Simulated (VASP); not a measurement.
The system is LiMo.

```
CELL_PARAMETERS angstrom
2.96337 0.00000 0.00000
-1.48168 2.56635 0.00000
0.00000 0.00000 4.81731
ATOMIC_POSITIONS crystal
Li 0.00000 0.00000 0.00000
Mo 0.33333 0.66667 0.50000
```

The cell was generated, and may not be a known phase.

- Program: VASP 6.6.1
- Task: relaxation of cell and atoms
- Functional: PBE
- Potentials or basis: VASP PAW PBE potentials, release 64 (Li_sv, Mo_sv)
- Cutoff: 750 eV
- k mesh: 6 × 6 × 4
- Occupations: gaussian, width 0.1 eV
- Spin: no spin polarisation

At the start: pressure -15.0 GPa; volume 18.32 Å³/atom.

How do energy, volume and symmetry change on relaxing?

Over 5 steps the energy falls by 313.4 meV/atom and the volume is 15.33 Å³/atom (-16.3 %); space group P-6m2 (No. 187, to 0.1 Å) before and after.

The path:
```csv
step,energy change (eV),largest force (eV/Å),pressure (GPa),volume (Å³)
1,0.0000,0.0000,-15.01,36.64
2,-0.5355,0.0000,11.21,28.05
3,-0.6187,0.0000,1.43,29.97
4,-0.6264,0.0000,0.60,30.46
5,-0.6267,0.0000,0.17,30.66
```

Final structure:
```xyz
2
Lattice="2.6674 0.0000 0.0000 -1.3337 2.3100 0.0000 0.0000 0.0000 4.9760" Properties=species:S:1:pos:R:3 pbc="T T T"
Li    0.0000    0.0000    0.0000
Mo    0.0000    1.5400    2.4880
```

Caveat: the k points lie up to 0.45 Å⁻¹ apart in the final cell, too coarse for converged energies and pressures of a metal; the volume moved by over 15 % at a fixed basis, so the end points are rough.

Run time: the PBE cell relaxation behind this (2 atoms in its input) took 50 s on one MPI rank of Intel Xeon 8481C. The command was `mpirun -np 1 vasp_std > vasp.out`. The host was shared, so the time is rough.
